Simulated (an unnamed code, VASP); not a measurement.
Two plane-wave programs on AlP

```xyz
2
Lattice="0.0000 2.6845 2.7917 2.6845 0.0000 2.7917 2.6845 2.6845 0.0000" Properties=species:S:1:pos:R:3 pbc="T T T"
Al    0.0000    0.0000    0.0000
P     1.3422    1.3422    1.3959
```

Change from the starting cell: epitaxial_xy strain -2.0%.

Alike in both runs: task single point; functional HSE06; k mesh 6 × 6 × 6; no spin polarisation.

|  | VASP | unnamed code |
| --- | --- | --- |
| version | VASP 6.6.1 | unnamed code |
| potentials or method | VASP PAW PBE potentials, release 64 (Al, P) | plane waves, PAW |
| plane-wave cutoff (eV) | 400 | 420 |
| occupations | gaussian, width 0.01 eV | fixed |
| valence electrons in the cell | 8 | 8 |

```tsv
	VASP	unnamed code	unnamed code less VASP
gap on the k mesh at the Fermi level (eV)	2.11	2.10	-0.001
pressure (GPa)	1.6	1.8	+0.26
traceless stress, the component that is largest in VASP (GPa)	-1.99	-1.97	+0.018
```

The unnamed code's warnings: stress exchange threshold loose, stress scf threshold loose.

Time and hardware:

|  | VASP | unnamed code |
| --- | --- | --- |
| wall time | not given | 16 s |
| run on | 1 core | 4 threads |
| processor | Intel Xeon 8259CL | Intel Xeon Platinum 8488C (Sapphire Rapids) |
| launch command | `mpirun -np 1 vasp_std > vasp.out` | `dft run input.yaml --threads 4 --pin off --max-ram 4608MiB --backend cpu --events-out ev --progress --plain --runs-dir out` |

Each time is that of a single run on a shared host, so it is rough. A time includes anything else that the run computed. The unnamed code was a development build.
